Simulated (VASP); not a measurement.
Runs of VASP 6.6.1 on MgB2. The structure is that of space group P6/mmm (No. 191), or close to it. The cells are those of the table. 

| cell | gap on the mesh (eV) | pressure (GPa) |
| --- | --- | --- |
| a = 3.210, b = 3.210, c = 3.254 Å, angles 90.0, 90.0, 120.0°, 3 atoms | none | -5.4 |
| a = 3.012, b = 3.012, c = 3.697 Å, angles 90.0, 90.0, 120.0°, 3 atoms | none | (a) |
| a = 3.125, b = 3.125, c = 3.434 Å, angles 90.0, 90.0, 120.0°, 3 atoms | none | (b) |
| a = 3.085, b = 3.085, c = 3.523 Å, angles 90.0, 90.0, 120.0°, 3 atoms | none | -1.3 |
| a = 3.257, b = 3.257, c = 3.161 Å, angles 90.0, 90.0, 120.0°, 3 atoms | none | -6.6 |
| a = 3.166, b = 3.166, c = 3.345 Å, angles 90.0, 90.0, 120.0°, 3 atoms | none | -4.1 |

Alike in all rows: task single point; level PBE; potentials or basis VASP PAW PBE potentials, release 64 (Mg, B); no spin polarisation; k mesh 12 × 12 × 9; cutoff (eV) 600; smearing fermi-dirac 0.1 eV.

Problem. Estimate the missing entries.

Solution. (a) 2.1; (b) -2.8.

Caveats: the stress differs along the axes, from -15 to 14 GPa (at least some runs); the stress differs along the axes, from -12 to 9 GPa (at least some runs); the stress differs along the axes, from -7 to 5 GPa (at least some runs); the stress differs along the axes, from -19 to 19 GPa (at least some runs); the stress differs along the axes, from -11 to 10 GPa (at least some runs).

A gap of «none» marks levels without a gap at the run's occupations.

Time and hardware: 6 timed runs behind this (PBE single point; inputs of 3 atoms) took 20 to 37 s of wall time each (median 30 s), on one MPI rank of Intel Xeon (Emerald Rapids) or Intel Xeon 8481C. Launch command: `mpirun -np 1 vasp_std > vasp.out`. The hosts were shared with other jobs.
